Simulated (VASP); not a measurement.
# Na15SrS8 (a cell with a defect) in VASP: electric field gradients with PBE

Aim: the electric field gradients of Na15SrS8 (a cell with a defect) with PBE.

Everything below comes from runs of VASP 6.6.1. Logs are shortened: lines on timing, memory, paths and dates and some standing lists are left out, and cuts for length are marked.

## 1. The cell of the first run

The cell holds a defect, 24 atoms: a = 9.354 Å, b = 10.908 Å, c = 8.266 Å, α = 56.40°, β = 76.21°, γ = 47.39°.

## 2. Electric field gradients, PBE

INCAR reads:

```
PREC     = Accurate       # precision mode
ENCUT    = 520            # plane-wave cutoff, eV
EDIFF    = 1E-8           # SCF threshold, eV
ISMEAR   = -1             # smearing method
SIGMA    = 0.01           # smearing width, eV
LREAL    = Auto         
LASPH    = T              # aspherical terms in the spheres
NELM     = 100            # most SCF steps
ALGO     = Normal         # electronic algorithm
ISIF     = 2              # what is computed and relaxed
LWAVE    = F              # write WAVECAR
LCHARG   = F              # write CHGCAR
GGA      = PE             # functional
LEFG     = T            
NELECT   = 162.0        
NBANDS   = 100            # bands
```

KPOINTS reads:

```
Automatic mesh
0
Gamma
  3 3 3
```

POSCAR reads:

```
Na15SrS8
1.0
    0.0000000000      4.2926825200      8.3111071100
    7.0639744700      0.0000000000      8.3111071100
    7.0639744700      4.2926825200      0.0000000000
Na Sr S
15 1 8
Direct
    0.8389790400      0.2339600400      0.4110209600
    0.3389790400      0.7339600400      0.9110209600
    0.4694945650      0.6984681850      0.2805054350
    0.3015318150      0.0305054350      0.4484681850
    0.8015318150      0.5305054350      0.9484681850
    0.2339600400      0.3389790400      0.5160399600
    0.7339600400      0.8389790400      0.0160399600
    0.5305054350      0.3015318150      0.7194945650
    0.0305054350      0.8015318150      0.2194945650
    0.6610209600      0.2660399600      0.0889790400
    0.1610209600      0.7660399600      0.5889790400
    0.2660399600      0.1610209600      0.9839600400
    0.7660399600      0.6610209600      0.4839600400
    0.1984681850      0.4694945650      0.0515318150
    0.6984681850      0.9694945650      0.5515318150
    0.9694945650      0.1984681850      0.7805054350
    0.0546143000      0.0577215000      0.1953857000
    0.5546143000      0.5577215000      0.6953857000
    0.9422785000      0.4453857000      0.3077215000
    0.4422785000      0.9453857000      0.8077215000
    0.5577215000      0.0546143000      0.1922785000
    0.0577215000      0.5546143000      0.6922785000
    0.4453857000      0.4422785000      0.3046143000
    0.9453857000      0.9422785000      0.8046143000
```

Potentials or basis: VASP PAW PBE potentials, release 64 (Na_pv, Sr_sv, S).

Launch:

```
> cat potpaw_PBE.64/Na_pv/POTCAR potpaw_PBE.64/Sr_sv/POTCAR potpaw_PBE.64/S/POTCAR > POTCAR
> mpirun -np 1 vasp_std > vasp.out
```

OUTCAR:

```text
PREC = Accurate
   ENCUT = 520
   EDIFF = 1E-8
   ISMEAR = -1
   LREAL = Auto
   LASPH = T
   NELM = 100
   ISIF = 2
   GGA = PE
   NELECT = 162.0

 ion  position               nearest neighbor table
   1  0.839  0.234  0.411-  19 2.72  23 2.74  24 2.74  17 2.79  16 3.29
   2  0.339  0.734  0.911-  20 2.72  24 2.74  23 2.74  18 2.79  16 3.29
   3  0.469  0.698  0.281-
   4  0.302  0.031  0.448-  16 3.79
   5  0.802  0.531  0.948-  16 3.79
   6  0.234  0.339  0.516-  23 2.72  20 2.74  19 2.74  22 2.79  16 3.48
   7  0.734  0.839  0.016-  24 2.72  19 2.74  20 2.74  21 2.79
   8  0.531  0.302  0.719-  16 3.53
   9  0.031  0.802  0.219-  16 3.53
  10  0.661  0.266  0.089-  21 2.72  17 2.74  18 2.74  23 2.79  16 3.33
  11  0.161  0.766  0.589-  22 2.72  18 2.74  17 2.74  24 2.79
  12  0.266  0.161  0.984-  17 2.72  22 2.74  21 2.74  20 2.79  16 3.26
  13  0.766  0.661  0.484-  18 2.72  21 2.74  22 2.74  19 2.79  16 3.26
  14  0.198  0.469  0.052-
  15  0.698  0.969  0.552-
  16  0.969  0.198  0.781-  24 2.85  18 2.93  17 2.93  20 3.24  19 3.24  13 3.26  12 3.26   2 3.29
                             1 3.29  10 3.33   6 3.48   8 3.53   9 3.53   5 3.79   4 3.79
  17  0.055  0.058  0.195-  12 2.72  10 2.74  11 2.74   1 2.79  16 2.93
  18  0.555  0.558  0.695-  13 2.72  11 2.74  10 2.74   2 2.79  16 2.93
  19  0.942  0.445  0.308-   1 2.72   7 2.74   6 2.74  13 2.79  16 3.24
  20  0.442  0.945  0.808-   2 2.72   6 2.74   7 2.74  12 2.79  16 3.24
  21  0.558  0.055  0.192-  10 2.72  13 2.74  12 2.74   7 2.79
  22  0.058  0.555  0.692-  11 2.72  12 2.74  13 2.74   6 2.79
  23  0.445  0.442  0.305-   6 2.72   1 2.74   2 2.74  10 2.79
  24  0.945  0.942  0.805-   7 2.72   2 2.74   1 2.74  11 2.79  16 2.85

  LATTYP: Found a face centered orthorhombic cell.
 ALAT       =     8.5853650400
 B/A-ratio  =     1.6455851177
 C/A-ratio  =     1.9361103625

  Lattice vectors:

 A1 = (   7.0639744700,   0.0000000000,  -8.3111071100)
 A2 = (   0.0000000000,   4.2926825200,  -8.3111071100)
 A3 = (   7.0639744700,   4.2926825200,   0.0000000000)

Analysis of symmetry for initial positions (statically):
=====================================================================
 Subroutine PRICEL returns:
 Original cell was already a primitive cell.

 Routine SETGRP: Setting up the symmetry group for a
 face centered orthorhombic supercell.

 Subroutine GETGRP returns: Found  2 space group operations
 (whereof  1 operations were pure point group operations)
 out of a pool of  8 trial point group operations.

The static configuration has the point symmetry C_1 .
 The point group associated with its full space group is C_1h.

Analysis of symmetry for dynamics (positions and initial velocities):
=====================================================================
 Subroutine PRICEL returns:
 Original cell was already a primitive cell.

 Routine SETGRP: Setting up the symmetry group for a
 face centered orthorhombic supercell.

 Subroutine GETGRP returns: Found  2 space group operations
 (whereof  1 operations were pure point group operations)
 out of a pool of  8 trial point group operations.

The dynamic configuration has the point symmetry C_1 .
 The point group associated with its full space group is C_1h.

 Subroutine INISYM returns: Found  2 space group operations
 (whereof  1 operations are pure point group operations),
 and found     1 'primitive' translations

----------------------------------------------------------------------------------------

                                     Primitive cell

  volume of cell :     504.0420

  direct lattice vectors                    reciprocal lattice vectors
     0.000000000  4.292682520  8.311107110    -0.070781683  0.116477284  0.060160457
     7.063974470  0.000000000  8.311107110     0.070781683 -0.116477284  0.060160457
     7.063974470  4.292682520  0.000000000     0.070781683  0.116477284 -0.060160457

  length of vectors
     9.354230306 10.907531192  8.266006202     0.148984176  0.148984176  0.148984176

  position of ions in fractional coordinates (direct lattice)
     0.838979040  0.233960040  0.411020960
     0.338979040  0.733960040  0.911020960
[... 98 lines left out ...]
   ISTART =      0    job   : 0-new  1-cont  2-samecut
   ICHARG =      2    charge: 1-file 2-atom 10-const
   ISPIN  =      1    spin polarized calculation?
   LNONCOLLINEAR =      F non collinear calculations
   LSORBIT =      F    spin-orbit coupling
   LASPH  =      T    aspherical Exc in radial PAW
   ENCUT  =  520.0 eV  38.22 Ry    6.18 a.u.  17.39 20.28 15.37*2*pi/ulx,y,z
   NELM   =    100;   NELMIN=  2; NELMDL= -5     # of ELM steps
   EDIFF  = 0.1E-07   stopping-criterion for ELM
   LREAL  =      T    real-space projection
   EDIFFG = 0.1E-06   stopping-criterion for IOM
   NSW    =      0    number of steps for IOM
   IBRION =     -1    ionic relax: 0-MD 1-quasi-New 2-CG
   NFREE  =      0    steps in history (QN), initial steepest desc. (CG)
   ISIF   =      2    stress and relaxation
   ISYM   =      2    0-nonsym 1-usesym 2-fastsym
   POTIM  = 0.5000    time-step for ionic-motion
   TEBEG  =    0.0;   TEEND  =   0.0 temperature during run
   PSTRESS=    0.0 pullay stress
   NELECT =     162.0000    total number of electrons
   NUPDOWN=      -1.0000    fix difference up-down
   EMIN   =  10.00;   EMAX   =-10.00  energy-range for DOS
   EFERMI =   0.00;   METHOD = LEGACY
   ISMEAR =    -1;   SIGMA  =   0.01  broadening in eV -4-tet -1-fermi 0-gaus
   EFERMI_NEDOS =   21; number of points for ismear=-14 and -15
   IALGO  =     38    algorithm
   IMIX   =      4    mixing-type and parameters
     AMIX     =   0.40;   BMIX     =  1.00
     AMIX_MAG =   1.60;   BMIX_MAG =  1.00
  volume/ion in A,a.u.               =      21.00       141.73
  Fermi-wavevector in a.u.,A,eV,Ry     =   1.121392  2.119124 17.109609  1.257521
  Thomas-Fermi vector in A             =   2.258045
   LORBIT       =      0    0 simple, 1 ext, 2 COOP (PROOUT), +10 PAW based schemes
   GGA     = PE    functional components
   LHFCALC =     F    Hartree Fock is set to
   AEXX    =    0.0000 exact exchange contribution
   IVDW    =     0    specifies the selected vdW correction
   LEPSILON=     F    determine dielectric tensor
   LRPA    =     F    only Hartree local field effects (RPA)
 non-spin polarized calculation
  energy-cutoff  :      520.00
  volume of cell :      504.04
 maximum number of plane-waves:     13603
 NGX is ok and might be reduce to    70
   NGX = 35   NGY = 41   NGZ = 31

 number of electron     162.0000002 magnetization

 Free energy of the ion-electron system (eV)
  ---------------------------------------------------
  ext. energy  EPLUGINS =         0.00000000
  ---------------------------------------------------
  free energy    TOTEN  =       -82.88081843 eV

  energy without entropy =      -82.88081843  energy(sigma->0) =      -82.88081843

 E-fermi :   1.5308     XC(G=0):  -8.4358

 val. band max:        1.2756581651   @ k =   0.3333   0.3333   0.0000
 cond. band min:       3.5367046561   @ k =   0.0000   0.0000   0.0000
 fundamental gap:      2.2610464911
 Fermi energy:         1.5308057995

 k-point     1 :       0.0000    0.0000    0.0000
  band No.  band energies     occupation
      1     -32.8898      2.00000
      2     -21.4782      2.00000
      3     -21.4753      2.00000
      4     -21.4616      2.00000
      5     -21.4602      2.00000
      6     -21.4598      2.00000
[... 949 lines left out ...]
     92       6.4163      0.00000
     93       6.6749      0.00000
 [bands above 93 left out]

------------------------ aborting loop because EDIFF is reached ----------------------------------------

  FORCE on cell =-STRESS in cart. coord.  units (eV):
  Direction    XX          YY          ZZ          XY          YZ          ZX
  --------------------------------------------------------------------------------------
  -------------------------------------------------------------------------------------
  Total        0.7285013     -0.5784692      0.3129330      0.0000000      0.0000000      0.3020659
  in kB        2.3156565     -1.8387559      0.9947070      0.0000000      0.0000000      0.9601642
  external PRESSURE =       0.4905359 kB  Pullay stress =       0.0000000 kB

 VOLUME and BASIS-vectors are now :
 -----------------------------------------------------------------------------
  energy-cutoff  :      520.00
  volume of cell :      504.04
      direct lattice vectors                 reciprocal lattice vectors
     0.000000000  4.292682520  8.311107110    -0.070781683  0.116477284  0.060160457
     7.063974470  0.000000000  8.311107110     0.070781683 -0.116477284  0.060160457
     7.063974470  4.292682520  0.000000000     0.070781683  0.116477284 -0.060160457

 POSITION                                       TOTAL-FORCE (eV/Angst)
 -----------------------------------------------------------------------------------
      4.55613      5.36585      8.91731        -0.189535     -0.307900     -0.092047
     11.62010      5.36585      8.91731        -0.189535      0.307900     -0.092047
      6.91544      3.21951      9.70706        -0.081688      0.000000      0.012147
      3.38346      3.21951      2.75960        -0.140806      0.000000      0.152768
     10.44743      7.51219     11.07070         0.099462      0.000000      0.050855
      6.03983      3.21951      4.76176        -0.078391      0.000000      0.279448
[... 16 lines left out ...]
      5.27603      3.21951      7.37747         0.023206      0.000000      0.053994
     12.34001      7.51219     15.68858         0.020479      0.000000      0.089493
 -----------------------------------------------------------------------------------
    total drift:                                0.000123     -0.000003     -0.000184

  FREE ENERGIE OF THE ION-ELECTRON SYSTEM (eV)
  ---------------------------------------------------
  free  energy   TOTEN  =       -82.8808184277 eV

  energy  without entropy=      -82.8808184277  energy(sigma->0) =      -82.88081843

 Electric field gradients (V/A^2)
---------------------------------------------------------------------
 ion       V_xx      V_yy      V_zz      V_xy      V_xz      V_yz
---------------------------------------------------------------------
   1       5.701     1.323    -7.023     1.356     2.934    -0.390
   2       5.701     1.323    -7.023    -1.353     2.934     0.383
   3      -1.859    -1.448     3.307    -0.000    -1.345    -0.001
   4      -2.373    -2.152     4.525     0.002     1.218    -0.003
   5      -1.873    -1.641     3.515     0.002     1.932    -0.003
   6       3.184     1.967    -5.151     0.002    -2.797     0.000
[... 16 lines left out ...]
  23      -5.634     2.888     2.746     0.000     3.476     0.000
  24      -0.840     2.073    -1.233     0.000    -4.898    -0.000
---------------------------------------------------------------------

 Electric field gradients after diagonalization (V/A^2)
 (convention: |V_zz| > |V_xx| > |V_yy|)
----------------------------------------------------------------------
 ion       V_xx      V_yy      V_zz     asymmetry (V_yy - V_xx)/ V_zz
----------------------------------------------------------------------
   1       6.636     1.081    -7.717       0.720
   2       6.635     1.081    -7.716       0.720
   3      -2.188    -1.448     3.637       0.204
   4      -2.582    -2.152     4.734       0.091
   5      -2.494    -1.641     4.136       0.206
   6       4.035     1.967    -6.003       0.345
[... 16 lines left out ...]
  23       4.000     2.888    -6.888       0.161
  24       3.865     2.073    -5.938       0.302
----------------------------------------------------------------------

           NMR quadrupolar parameters

 Cq : quadrupolar parameter    Cq=e*Q*V_zz/h
 eta: asymmetry parameters     (V_yy - V_xx)/ V_zz
 Q  : nuclear electric quadrupole moment in mb (millibarn)
----------------------------------------------------------------------
 ion       Cq(MHz)       eta       Q (mb)
----------------------------------------------------------------------
   1      -0.019       0.720       1.000
   2      -0.019       0.720       1.000
   3       0.009       0.204       1.000
   4       0.011       0.091       1.000
   5       0.010       0.206       1.000
   6      -0.015       0.345       1.000
[... 16 lines left out ...]
  23      -0.017       0.161       1.000
  24      -0.014       0.302       1.000
----------------------------------------------------------------------
```

Wall time 15 min (1 thread of AMD EPYC 9R45 (Zen 5), shared host); peak memory 0.89 GiB.

What came out:

| Quantity | Value |
| --- | --- |
| Free energy | -82.8808 eV |
| Largest force | 0.534 eV/Å |

Forces on the atoms (eV/Å):
```
Na  -0.190 -0.308 -0.092
Na  -0.190  0.308 -0.092
Na  -0.082  0.000  0.012
Na  -0.141  0.000  0.153
Na   0.099  0.000  0.051
Na  -0.078  0.000  0.279
Na   0.066  0.000 -0.043
Na   0.056 -0.187 -0.256
Na   0.056  0.187 -0.256
Na   0.298  0.000 -0.276
Na  -0.089  0.000 -0.080
Na   0.156  0.257  0.309
Na   0.156 -0.257  0.309
Na  -0.048  0.090 -0.012
Na  -0.048 -0.090 -0.012
Sr  -0.119  0.000  0.521
S   -0.072 -0.083  0.022
S   -0.072  0.083  0.022
S    0.128  0.230 -0.288
S    0.128 -0.230 -0.288
S   -0.060  0.000  0.040
S    0.001  0.000 -0.167
S    0.023  0.000  0.054
S    0.020  0.000  0.089
```

Electric field gradients, principal values (V/Å²):
| atom | least | middle | greatest (by size) |
| --- | --- | --- | --- |
| 1 Na | 1.081 | 6.636 | -7.717 |
| 2 Na | 1.081 | 6.635 | -7.716 |
| 3 Na | -1.448 | -2.188 | 3.637 |
| 4 Na | -2.152 | -2.582 | 4.734 |
| 5 Na | -1.641 | -2.494 | 4.136 |
| 6 Na | 1.967 | 4.035 | -6.003 |
| 7 Na | 2.221 | 3.324 | -5.545 |
| 8 Na | -1.074 | -3.427 | 4.501 |
| 9 Na | -1.075 | -3.427 | 4.502 |
| 10 Na | 2.068 | 4.529 | -6.598 |
| 11 Na | 2.233 | 4.319 | -6.552 |
| 12 Na | 1.850 | 4.285 | -6.135 |
| 13 Na | 1.851 | 4.284 | -6.135 |
| 14 Na | -1.981 | -3.088 | 5.069 |
| 15 Na | -1.976 | -3.092 | 5.068 |
| 16 Sr | -15.324 | -20.904 | 36.227 |
| 17 S | 0.412 | 8.104 | -8.516 |
| 18 S | 0.412 | 8.104 | -8.516 |
| 19 S | -3.815 | -7.236 | 11.051 |
| 20 S | -3.815 | -7.236 | 11.051 |
| 21 S | -3.802 | -6.792 | 10.594 |
| 22 S | -6.762 | -10.582 | 17.343 |
| 23 S | 2.888 | 4.000 | -6.888 |
| 24 S | 2.073 | 3.865 | -5.938 |

Caveat: the cell carries a net charge on a neutralising background, which shifts energy and pressure; the cell is charged against a uniform background, so pressure and absolute levels hang on convention; without QUAD_EFG the Cq values of the log hold for a quadrupole moment of 1 mb, not for the nuclei.
